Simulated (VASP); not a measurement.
Write the native input for VASP 6.6.1 that does the following.

* Task: relaxation of cell and atoms
* Functional: PBE
* Potentials or basis: VASP PAW PBE potentials, release 64 (Rb_sv, Y_sv, Ag, C, N)
* Cutoff: 600 eV
* k mesh: 6 × 6 × 6
* Occupations: gaussian, width 0.1 eV
* Spin: collinear spin
* Starting moments: [0.0, 0.0, 0.47, 0.0, 0.0, 0.0, 0.0, 0.0, 0.0, 0.0, 0.0, 0.0, 0.0, 0.0, 0.0] μB
* Dipole correction: no
* Further INCAR settings: LREAL = Auto; ALGO = Normal; EDIFF = 1e-07; IBRION = 2; EDIFFG = -0.01; NSW = 100; ISIF = 3

The structure of RbYAgC6N6 lies in POSCAR:

```
RbYAgC6N6
1.0
    0.0000000000      5.8562279005      5.8562279005
    5.8562279005      0.0000000000      5.8562279005
    5.8562279005      5.8562279005      0.0000000000
Rb Y Ag C N
1 1 1 6 6
Direct
    0.2500000000      0.2500000000      0.2500000000
    0.5000000000      0.5000000000      0.5000000000
    0.0000000000      0.0000000000      0.0000000000
    0.8010627213      0.1989372787      0.1989372787
    0.8010627213      0.1989372787      0.8010627213
    0.8010627213      0.8010627213      0.1989372787
    0.1989372787      0.8010627213      0.8010627213
    0.1989372787      0.8010627213      0.1989372787
    0.1989372787      0.1989372787      0.8010627213
    0.7009798562      0.2990201438      0.2990201438
    0.7009798562      0.2990201438      0.7009798562
    0.7009798562      0.7009798562      0.2990201438
    0.2990201438      0.7009798562      0.7009798562
    0.2990201438      0.7009798562      0.2990201438
    0.2990201438      0.2990201438      0.7009798562
```

These files were run (other wordings do the same):

INCAR

```
SYSTEM = RbYAgC6N6
PREC = Accurate
ENCUT = 600
EDIFF = 1E-7
ISMEAR = 0
SIGMA = 0.1
LREAL = Auto
LASPH = .TRUE.
NELM = 150
ALGO = Normal
ISIF = 3
LWAVE = .FALSE.
LCHARG = .FALSE.
ISPIN = 2
MAGMOM = 0 0 0.47 0 0 0 0 0 0 0 0 0 0 0 0
LORBIT = 11
LMAXMIX = 4
GGA = PE
IBRION = 2
NSW = 100
EDIFFG = -0.01
KPAR = 4
```

KPOINTS

```
Automatic mesh
0
G
  6 6 6
  0 0 0
```

Potentials or basis: VASP PAW PBE potentials, release 64 (Rb_sv, Y_sv, Ag, C, N).

Launch:

```bash
$ cat potpaw_PBE.64/Rb_sv/POTCAR potpaw_PBE.64/Y_sv/POTCAR potpaw_PBE.64/Ag/POTCAR potpaw_PBE.64/C/POTCAR potpaw_PBE.64/N/POTCAR > POTCAR
$ mpirun -np 4 vasp_std > vasp.out
```

It gave:

```json
{
  "Relaxed volume": "26.88 Å³/atom",
  "Relaxed cell": "a = 8.292 Å, b = 8.292 Å, c = 8.292 Å, α = 60.00°, β = 60.00°, γ = 60.00°",
  "Space group after relaxing (to 0.1 Å)": "F-43m (No. 216)",
  "Energy gained by relaxing": "0.3 meV/atom",
  "Ionic steps": "14",
  "Pressure after relaxing": "0.0 GPa",
  "Band gap on the k mesh": "zero (filled and empty bands overlap)",
  "Net moment": "1.00 μB per cell",
  "Site moments": "Rb +0.00; Y +0.01; Ag +0.42; C +0.07; N +0.00 μB",
  "Valence electrons inside the program's atomic spheres": "Rb 7.28; Y 9.54; Ag 9.73; C 2.53; N 3.90"
}
```

It took 52 min on 4 MPI ranks on Intel(R) Xeon(R) 6975P-C (Granite Rapids), on a shared host, peak memory 1.5 GiB a rank.
